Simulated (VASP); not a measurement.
# Ta2N (P-3m1) in VASP: notebook, part 2 of 2

VASP 6.6.1.

### Step 4. Single point, PBEsol

Input file INCAR:

```
SYSTEM = Ta2N
PREC = Accurate
ENCUT = 520
EDIFF = 1E-6
ISMEAR = 0
SIGMA = 0.15
LREAL = .FALSE.
LASPH = .TRUE.
NELM = 60
ALGO = Normal
ISIF = 2
LWAVE = .FALSE.
LCHARG = .FALSE.
GGA = PS
NBANDS = 20
```

Input file KPOINTS:

```
regular mesh
0
G
  18 18 12
  0 0 0
```

Input file POSCAR:

```
Ta2N
1.0
    3.1653822284      0.0000000000      0.0000000000
   -1.5826911142      2.7413014225      0.0000000000
    0.0000000000      0.0000000000      4.5624589631
Ta N
2 1
Direct
    0.6666666667      0.3333333333      0.7462554482
    0.3333333333      0.6666666667      0.2537445518
    0.0000000000      0.0000000000      0.0000000000
```

Potentials or basis: VASP PAW PBE potentials, release 64 (Ta_pv, N).

Run with:

```
> cat potpaw_PBE.64/Ta_pv/POTCAR potpaw_PBE.64/N/POTCAR > POTCAR
> mpirun -np 1 vasp_std > vasp.out
```

OUTCAR:

```text
SYSTEM = Ta2N
   PREC = Accurate
   ENCUT = 520
   EDIFF = 1E-6
   ISMEAR = 0
   LREAL = .FALSE.
   LASPH = .TRUE.
   NELM = 60
   ISIF = 2
   GGA = PS

 ion  position               nearest neighbor table
   1  0.667  0.333  0.746-   3 2.16   3 2.16   3 2.16   2 2.90   2 2.90   2 2.90   2 2.95   2 2.95
                             2 2.95
   2  0.333  0.667  0.254-   3 2.16   3 2.16   3 2.16   1 2.90   1 2.90   1 2.90   1 2.95   1 2.95
                             1 2.95
   3  0.000  0.000  0.000-   1 2.16   2 2.16   1 2.16   2 2.16   1 2.16   2 2.16

  LATTYP: Found a hexagonal cell.
 ALAT       =     3.1653822284
 C/A-ratio  =     1.4413611482

  Lattice vectors:

 A1 = (   3.1653822284,   0.0000000000,   0.0000000000)
 A2 = (  -1.5826911142,   2.7413014225,   0.0000000000)
 A3 = (   0.0000000000,   0.0000000000,   4.5624589631)

Analysis of symmetry for initial positions (statically):
=====================================================================
 Subroutine PRICEL returns:
 Original cell was already a primitive cell.

 Routine SETGRP: Setting up the symmetry group for a
 hexagonal supercell.

 Subroutine GETGRP returns: Found 12 space group operations
 (whereof 12 operations were pure point group operations)
[... 167 lines left out ...]

 val. band max:        7.5090395965   @ k =   0.0556   0.0556   0.0833
 cond. band min:       7.5159949472   @ k =   0.0556   0.0556   0.1667
 fundamental gap:      0.0069553507
 Fermi energy:         7.5092140742

 k-point     1 :       0.0000    0.0000    0.0000
  band No.  band energies     occupation
      1     -28.0543      2.00000
      2     -27.3249      2.00000
      3     -27.3249      2.00000
      4     -27.1158      2.00000
      5     -27.1158      2.00000
      6     -26.8308      2.00000
[... 541 lines left out ...]
     19      12.1263      0.00000
     20      12.8061      0.00000

 [... further k-points ...]

------------------------ aborting loop because EDIFF is reached ----------------------------------------

  FORCE on cell =-STRESS in cart. coord.  units (eV):
  Direction    XX          YY          ZZ          XY          YZ          ZX
  --------------------------------------------------------------------------------------
  -------------------------------------------------------------------------------------
  Total       -1.3628251     -1.3628251      3.7984038      0.0000000      0.0000000     -0.0000000
  in kB      -55.1529543    -55.1529543    153.7197951      0.0000000      0.0000000     -0.0000000
  external PRESSURE =      14.4712955 kB  Pullay stress =       0.0000000 kB

 VOLUME and BASIS-vectors are now :
 -----------------------------------------------------------------------------
  energy-cutoff  :      520.00
  volume of cell :       39.59
      direct lattice vectors                 reciprocal lattice vectors
     3.165382228  0.000000000  0.000000000     0.315917614  0.182395119  0.000000000
    -1.582691114  2.741301422  0.000000000     0.000000000  0.364790239  0.000000000
     0.000000000  0.000000000  4.562458963     0.000000000  0.000000000  0.219180054

 POSITION                                       TOTAL-FORCE (eV/Angst)
 -----------------------------------------------------------------------------------
      1.58269      0.91377      3.40476        -0.000000     -0.000000      0.569508
     -0.00000      1.82753      1.15770        -0.000000      0.000000     -0.569508
      0.00000      0.00000      0.00000         0.000000      0.000000      0.000000
 -----------------------------------------------------------------------------------
    total drift:                                0.000000      0.000000      0.000000

  FREE ENERGIE OF THE ION-ELECTRON SYSTEM (eV)
  ---------------------------------------------------
  free  energy   TOTEN  =       -36.3620201012 eV

  energy  without entropy=      -36.3510529745  energy(sigma->0) =      -36.35653654
```

It took 88 s on 1 thread of Intel Xeon 6975P-C (Granite Rapids), shared host; peak memory 0.37 GiB.

What came out:

| Item | Value |
| --- | --- |
| Free energy | -36.3620 eV |
| Pressure | 1.4 GPa |
| Largest force | 0.570 eV/Å |
| Band gap on the k mesh | zero (an odd number of electrons rules out a gap without spin polarisation) |

Forces on the atoms (eV/Å):
```
Ta   0.000  0.000  0.570
Ta   0.000  0.000 -0.570
N    0.000  0.000  0.000
```

Stress tensor (GPa, compression positive):
```
-5.52  0.00  0.00
 0.00 -5.52  0.00
 0.00  0.00 15.37
```

Caveat: the stress differs along the axes, from -6 to 15 GPa; the PAW data sets were made with another functional, which shifts forces and pressure a little; spin-orbit coupling is left out, which moves the levels of the heavy elements.

### Step 5. Single point, PBEsol

Input file INCAR:

```
PREC = Accurate
ENCUT = 520
EDIFF = 1E-6
ISMEAR = 0
SIGMA = 0.15
LREAL = F
LASPH = T
NELM = 80
ALGO = Normal
ISIF = 2
LWAVE = F
LCHARG = F
GGA = PS
NBANDS = 20
```

Input file KPOINTS:

```
Automatic mesh
0
Gamma
  18 18 12
```

Input file POSCAR:

```
Ta2N
1.0
    2.9823449468      0.0000000000      0.0000000000
   -1.4911724734      2.5827864868      0.0000000000
    0.0000000000      0.0000000000      5.1396736419
Ta N
2 1
Direct
    0.6666666667      0.3333333333      0.7462554482
    0.3333333333      0.6666666667      0.2537445518
    0.0000000000      0.0000000000      0.0000000000
```

Potentials or basis: VASP PAW PBE potentials, release 64 (Ta_pv, N).

Run with:

```
> cat potpaw_PBE.64/Ta_pv/POTCAR potpaw_PBE.64/N/POTCAR > POTCAR
> mpirun -np 1 vasp_std > vasp.out
```

OUTCAR:

```text
PREC = Accurate
   ENCUT = 520
   EDIFF = 1E-6
   ISMEAR = 0
   LREAL = F
   LASPH = T
   NELM = 80
   ISIF = 2
   GGA = PS

 ion  position               nearest neighbor table
   1  0.667  0.333  0.746-   3 2.16   3 2.16   3 2.16   2 3.06   2 3.06   2 3.06   2 3.13   2 3.13
                             2 3.13
   2  0.333  0.667  0.254-   3 2.16   3 2.16   3 2.16   1 3.06   1 3.06   1 3.06   1 3.13   1 3.13
                             1 3.13
   3  0.000  0.000  0.000-   1 2.16   2 2.16   1 2.16   2 2.16   1 2.16   2 2.16

  LATTYP: Found a hexagonal cell.
 ALAT       =     2.9823449468
 C/A-ratio  =     1.7233665902

  Lattice vectors:

 A1 = (   2.9823449468,   0.0000000000,   0.0000000000)
 A2 = (  -1.4911724734,   2.5827864868,   0.0000000000)
 A3 = (   0.0000000000,   0.0000000000,   5.1396736419)

Analysis of symmetry for initial positions (statically):
=====================================================================
 Subroutine PRICEL returns:
 Original cell was already a primitive cell.

 Routine SETGRP: Setting up the symmetry group for a
 hexagonal supercell.

 Subroutine GETGRP returns: Found 12 space group operations
 (whereof 12 operations were pure point group operations)
 out of a pool of 24 trial point group operations.

The static configuration has the point symmetry D_3d.

Analysis of symmetry for dynamics (positions and initial velocities):
=====================================================================
 Subroutine PRICEL returns:
 Original cell was already a primitive cell.

 Routine SETGRP: Setting up the symmetry group for a
 hexagonal supercell.

 Subroutine GETGRP returns: Found 12 space group operations
 (whereof 12 operations were pure point group operations)
 out of a pool of 24 trial point group operations.

The dynamic configuration has the point symmetry D_3d.
[... 116 lines left out ...]
   ISMEAR =     0;   SIGMA  =   0.15  broadening in eV -4-tet -1-fermi 0-gaus
   EFERMI_NEDOS =   21; number of points for ismear=-14 and -15
   IALGO  =     38    algorithm
   IMIX   =      4    mixing-type and parameters
     AMIX     =   0.40;   BMIX     =  1.00
     AMIX_MAG =   1.60;   BMIX_MAG =  1.00
  volume/ion in A,a.u.               =      13.20        89.05
  Fermi-wavevector in a.u.,A,eV,Ry     =   1.441016  2.723125 28.252863  2.076527
  Thomas-Fermi vector in A             =   2.559695
   LORBIT       =      0    0 simple, 1 ext, 2 COOP (PROOUT), +10 PAW based schemes
   GGA     = PS    functional components
   LHFCALC =     F    Hartree Fock is set to
   AEXX    =    0.0000 exact exchange contribution
   IVDW    =     0    specifies the selected vdW correction
   LEPSILON=     F    determine dielectric tensor
   LRPA    =     F    only Hartree local field effects (RPA)
 non-spin polarized calculation
 Gauss-broadening in eV      SIGMA  =   0.15
  energy-cutoff  :      520.00
  volume of cell :       39.59
 maximum number of plane-waves:      1093
 NGX is ok and might be reduce to    24
   NGX = 11   NGY = 11   NGZ = 19

 number of electron      26.9999999 magnetization

 Free energy of the ion-electron system (eV)
  ---------------------------------------------------
  ext. energy  EPLUGINS =         0.00000000
  ---------------------------------------------------
  free energy    TOTEN  =       -36.34668406 eV

  energy without entropy =      -36.33168163  energy(sigma->0) =      -36.33918285

 E-fermi :   7.4762     XC(G=0): -13.1432

 val. band max:        7.4747300771   @ k =  -0.1667   0.4444   0.1667
 cond. band min:       7.4788311126   @ k =   0.1667   0.1111   0.5000
 fundamental gap:      0.0041010355
 Fermi energy:         7.4762213446

 k-point     1 :       0.0000    0.0000    0.0000
  band No.  band energies     occupation
      1     -28.0457      2.00000
      2     -27.1619      2.00000
      3     -27.1314      2.00000
      4     -27.1314      2.00000
      5     -27.0518      2.00000
      6     -27.0518      2.00000
[... 541 lines left out ...]
     19      12.4338      0.00000
     20      12.8943      0.00000

 [... further k-points ...]

------------------------ aborting loop because EDIFF is reached ----------------------------------------

  FORCE on cell =-STRESS in cart. coord.  units (eV):
  Direction    XX          YY          ZZ          XY          YZ          ZX
  --------------------------------------------------------------------------------------
  -------------------------------------------------------------------------------------
  Total        1.9612434      1.9612434     -2.8059918      0.0000000      0.0000000      0.0000000
  in kB       79.3706898     79.3706898   -113.5572979      0.0000000      0.0000000      0.0000000
  external PRESSURE =      15.0613606 kB  Pullay stress =       0.0000000 kB

 VOLUME and BASIS-vectors are now :
 -----------------------------------------------------------------------------
  energy-cutoff  :      520.00
  volume of cell :       39.59
      direct lattice vectors                 reciprocal lattice vectors
     2.982344947  0.000000000  0.000000000     0.335306619  0.193589367  0.000000000
    -1.491172473  2.582786487  0.000000000     0.000000000  0.387178733  0.000000000
     0.000000000  0.000000000  5.139673642     0.000000000  0.000000000  0.194564883

 POSITION                                       TOTAL-FORCE (eV/Angst)
 -----------------------------------------------------------------------------------
      1.49117      0.86093      3.83551         0.000000      0.000000     -0.719406
     -0.00000      1.72186      1.30416        -0.000000      0.000000      0.719406
      0.00000      0.00000      0.00000        -0.000000      0.000000      0.000000
 -----------------------------------------------------------------------------------
    total drift:                                0.000000      0.000000     -0.000000

  FREE ENERGIE OF THE ION-ELECTRON SYSTEM (eV)
  ---------------------------------------------------
  free  energy   TOTEN  =       -36.3466840582 eV

  energy  without entropy=      -36.3316816340  energy(sigma->0) =      -36.33918285
```

OSZICAR:

```text
N       E                     dE             d eps       ncg     rms          rms(c)
DAV:   1     0.212410299848E+03    0.21241E+03   -0.15029E+04 15760   0.139E+03
DAV:   2    -0.301032878126E+02   -0.24251E+03   -0.23626E+03 17940   0.400E+02
DAV:   3    -0.393783573657E+02   -0.92751E+01   -0.90971E+01 19652   0.708E+01
DAV:   4    -0.394996002851E+02   -0.12124E+00   -0.12045E+00 19728   0.770E+00
DAV:   5    -0.395008771059E+02   -0.12768E-02   -0.12760E-02 19284   0.647E-01    0.282E+01
DAV:   6    -0.367209185281E+02    0.27800E+01   -0.14275E+01 20388   0.241E+01    0.133E+01
DAV:   7    -0.364100419235E+02    0.31088E+00   -0.16716E+00 17880   0.831E+00    0.674E+00
DAV:   8    -0.363511909142E+02    0.58851E-01   -0.26475E-01 18468   0.394E+00    0.392E-01
DAV:   9    -0.363472557296E+02    0.39352E-02   -0.28074E-02 19196   0.107E+00    0.241E-01
DAV:  10    -0.363468117096E+02    0.44402E-03   -0.47290E-03 20024   0.535E-01    0.754E-02
DAV:  11    -0.363467085338E+02    0.10318E-03   -0.12321E-03 18300   0.201E-01    0.362E-02
DAV:  12    -0.363466840385E+02    0.24495E-04   -0.12298E-04 18160   0.732E-02    0.754E-03
DAV:  13    -0.363466846140E+02   -0.57546E-06   -0.15604E-05 19584   0.226E-02    0.474E-03
DAV:  14    -0.363466840582E+02    0.55572E-06   -0.25678E-06 14740   0.102E-02
   1 F= -.36346684E+02 E0= -.36339183E+02  d E =-.150024E-01
```

It took 97 s on 1 thread of Intel Xeon 6975P-C (Granite Rapids), shared host; peak memory 0.38 GiB.

What came out:

| Quantity | Value |
| --- | --- |
| Free energy | -36.3467 eV |
| Pressure | 1.5 GPa |
| Largest force | 0.719 eV/Å |
| Band gap on the k mesh | zero (an odd number of electrons rules out a gap without spin polarisation) |

Forces on the atoms (eV/Å):
```
Ta   0.000  0.000 -0.719
Ta   0.000  0.000  0.719
N    0.000  0.000  0.000
```

Levels at points of the mesh, in eV from the Fermi level:
```csv
k point,band 11,band 12,band 13,band 14,band 15,band 16
"(0.00, 0.00, 0.00)",-5.07,-1.45,-0.18,-0.18,0.23,1.09
"(0.50, 0.00, 0.00)",-4.67,-2.29,-1.04,0.72,2.88,3.94
"(0.00, 0.00, 0.50)",-3.51,-2.93,-0.71,-0.71,1.35,2.37
"(0.50, 0.00, 0.50)",-3.68,-1.91,-1.86,-0.57,1.24,4.29
```

Caveat: the stress differs along the axes, from -11 to 8 GPa; the PAW data sets were made with another functional, which shifts forces and pressure a little; spin-orbit coupling is left out, which moves the levels of the heavy elements.

### Step 6. Single point, PBEsol

Input file INCAR:

```
PREC = Accurate ; ENCUT = 520
EDIFF = 1E-6 ; ISMEAR = 0
SIGMA = 0.15 ; LREAL = F
LASPH = T ; NELM = 60
ALGO = Normal ; ISIF = 2
LWAVE = F ; LCHARG = F
GGA = PS ; NBANDS = 20
```

KPOINTS is that of step 5.

Input file POSCAR:

```
Ta2N
1.0
    3.1207934407      0.0000000000      0.0000000000
   -1.5603967204      2.7026863997      0.0000000000
    0.0000000000      0.0000000000      4.6937639134
Ta N
2 1
Direct
    0.6666666667      0.3333333333      0.7462554482
    0.3333333333      0.6666666667      0.2537445518
    0.0000000000      0.0000000000      0.0000000000
```

Potentials or basis: VASP PAW PBE potentials, release 64 (Ta_pv, N).

Run with:

```
> cat potpaw_PBE.64/Ta_pv/POTCAR potpaw_PBE.64/N/POTCAR > POTCAR
> mpirun -np 1 vasp_std > vasp.out
```

Run time: 92 s. Hardware: 1 thread of Intel Xeon 6975P-C (Granite Rapids), shared host; peak memory 0.37 GiB.

Results (log left out):

```
Free energy            : -36.4679 eV
Pressure               : 0.9 GPa
Largest force          : 0.260 eV/Å
Band gap on the k mesh : zero (an odd number of electrons rules out a gap without spin polarisation)
```

Forces on the atoms (eV/Å):
```
Ta   0.000  0.000  0.260
Ta   0.000  0.000 -0.260
N    0.000  0.000  0.000
```

Stress tensor (GPa, compression positive):
```
-2.35  0.00  0.00
 0.00 -2.35  0.00
 0.00  0.00  7.25
```

Levels at points of the mesh, in eV from the Fermi level:
```
           k point  band 10  band 11  band 12  band 13  band 14  band 15  band 16  band 17
(0.00, 0.00, 0.00)    -6.36    -4.79    -0.30    -0.22    -0.22     0.02     0.02     0.40
(0.50, 0.00, 0.00)    -6.45    -4.67    -2.69    -1.37     1.68     2.39     3.70     4.09
(0.00, 0.00, 0.50)    -6.57    -2.58    -2.43    -1.33    -1.33     1.97     2.07     2.44
(0.50, 0.00, 0.50)    -6.28    -3.23    -2.15    -2.10     0.02     0.67     3.11     3.39
```

Caveat: the stress differs along the axes, from -2 to 7 GPa; the PAW data sets were made with another functional, which shifts forces and pressure a little; spin-orbit coupling is left out, which moves the levels of the heavy elements.

### Step 7. The runs side by side

| cell | gap on the mesh (eV) | pressure (GPa) | largest force (eV/Å) |
| --- | --- | --- | --- |
| a = 3.250, b = 3.250, c = 4.328 Å, angles 90.0, 90.0, 120.0°, 3 atoms | none | 3.3 | 1.20 |
| a = 2.897, b = 2.897, c = 5.447 Å, angles 90.0, 90.0, 120.0°, 3 atoms | none | 4.5 | 1.05 |
| a = 3.165, b = 3.165, c = 4.562 Å, angles 90.0, 90.0, 120.0°, 3 atoms | none | 1.4 | 0.57 |
| a = 2.982, b = 2.982, c = 5.140 Å, angles 90.0, 90.0, 120.0°, 3 atoms | none | 1.5 | 0.72 |
| a = 3.121, b = 3.121, c = 4.694 Å, angles 90.0, 90.0, 120.0°, 3 atoms | none | 0.9 | 0.26 |

Alike in all rows: task single point; level PBEsol; potentials or basis VASP PAW PBE potentials, release 64 (Ta_pv, N); no spin polarisation; k mesh 18 × 18 × 12; cutoff (eV) 520; smearing gaussian 0.15 eV.

Caveats: the PAW data sets were made with another functional, which shifts forces and pressure a little; spin-orbit coupling is left out, which moves the levels of the heavy elements; the stress differs along the axes, from -12 to 33 GPa (at least some runs); the stress differs along the axes, from -20 to 17 GPa (at least some runs); the stress differs along the axes, from -6 to 15 GPa (at least some runs); the stress differs along the axes, from -11 to 8 GPa (at least some runs); the stress differs along the axes, from -2 to 7 GPa (at least some runs).

Absolute energies hang on the potentials; compare differences alone.
